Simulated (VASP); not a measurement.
Set up this calculation in VASP 6.6.1, as the native input.

```yaml
Task: single point
Functional: PBE
Potentials_or_basis: VASP PAW PBE potentials, release 64 (Fe)
Cutoff: 600 eV
k_mesh: 13 × 13 × 13
Occupations: fermi-dirac, width 0.1 eV
Spin: no spin polarisation
Dipole_correction: no
Further_INCAR_settings: ALGO = Normal; EDIFF = 1e-06; NBANDS = 10
```

The structure of Fe lies in POSCAR:

```
Fe
1.0
    2.2691808551      0.0000000000      0.0000000000
    0.0000000000      2.2691808551      0.0000000000
    0.0000000000      0.0000000000      2.2691808551
Fe
1
Direct
    0.0000000000      0.0000000000      0.0000000000
```

This isn't the form of Fe at room conditions, which is bcc.

The input as run:

INCAR

```
SYSTEM = Fe
ALGO = Normal ; EDIFF = 1E-6
ENCUT = 600 ; GGA = PE
GGA_COMPAT = .False. ; ISIF = 2
ISMEAR = -1 ; LASPH = .True.
LCHARG = .True. ; LELF = .True.
LREAL = .False. ; LVHAR = .True.
LWAVE = .False. ; NBANDS = 10
NELM = 120 ; PREC = Accurate
SIGMA = 0.1
```

KPOINTS

```
k-points
0
Gamma
  13 13 13
  0 0 0
```

Potentials or basis: VASP PAW PBE potentials, release 64 (Fe).

The run is started by

```console
$ cat potpaw_PBE.64/Fe/POTCAR > POTCAR
$ mpirun -np 1 vasp_std > vasp.out
```

Results of the run:

| Quantity | Value |
| --- | --- |
| Pressure | -0.9 GPa |
| Band gap on the k mesh | zero (bands 4 and 5 overlap by 2.58 eV) |

Caveat: the run has no spin polarisation.

Run time: 6.4 s on 1 thread of Intel Xeon 8481C, on a shared host, peak memory 0.13 GiB.
